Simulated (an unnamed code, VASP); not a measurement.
## KF in VASP and in the unnamed code

INCAR

```
SYSTEM = KF
ALGO = Normal
EDIFF = 1E-7
ENCUT = 520
GGA = PE
ISIF = 2
ISMEAR = 0
LASPH = .True.
LCHARG = .False.
LREAL = .False.
LWAVE = .False.
NBANDS = 15
NELM = 80
PREC = Accurate
SIGMA = 0.05
```

KPOINTS

```
k-points
0
Gamma
  12 12 12
  0 0 0
```

Contents of POSCAR:

```
KF
1.0
    0.0000000000      2.6734993184      2.6734993184
    2.6734993184      0.0000000000      2.6734993184
    2.6734993184      2.6734993184      0.0000000000
K F
1 1
Direct
    0.0000000000      0.0000000000      0.0000000000
    0.5000000000      0.5000000000      0.5000000000
```

Input for the unnamed code:

```yaml
crystal:
  lattice:
    - [0.0, 2.6734993184, 2.6734993184]
    - [2.6734993184, 0.0, 2.6734993184]
    - [2.6734993184, 2.6734993184, 0.0]
  atoms:
    - { symbol: K, position: [0.0, 0.0, 0.0] }
    - { symbol: F, position: [0.5, 0.5, 0.5] }
basis:
  ecutwfc: 420
  ecutrho_ratio: 4
kpoints:
  mp_grid: { grid: [12, 12, 12] }
hamiltonian:
  xc: pbe
scf:
  occupations: { method: gaussian, width: 0.05 }
output:
  forces: true
  stress: true
  eigenvalues: true
  states_by_energy: { minimum_broadening: 0.025 }
```

Alike in both runs: task single point; functional PBE; k mesh 12 × 12 × 12; occupations gaussian, width 0.05 eV; no spin polarisation.

```csv
,VASP,unnamed code
version,VASP 6.6.1,unnamed code
potentials or method,"VASP PAW PBE potentials, release 64 (K_sv, F)","scalar-relativistic, plane waves, PAW"
plane-wave cutoff (eV),520,420
valence electrons in the cell,16,16
```

VASP gave:

- gap on the k mesh at the Fermi level (eV): 6.16
- least direct gap on the mesh (eV): 6.16
- pressure (GPa): 1.4

What did the unnamed code give for the same quantities?

gap on the k mesh at the Fermi level (eV): 6.17; least direct gap on the mesh (eV): 6.17; pressure (GPa): 1.3.

How long it took:

- unnamed code: 70 s of wall time on 4 threads of an Arm Neoverse N1, started by `dft run input.yaml --threads 4 --pin off --max-ram 9216MiB --backend cpu --events-out ev --progress --plain --runs-dir out`.

Each run was timed once on a host shared with other jobs, which can slow it. A run may also have computed things that aren't shown. The unnamed code was a development build.
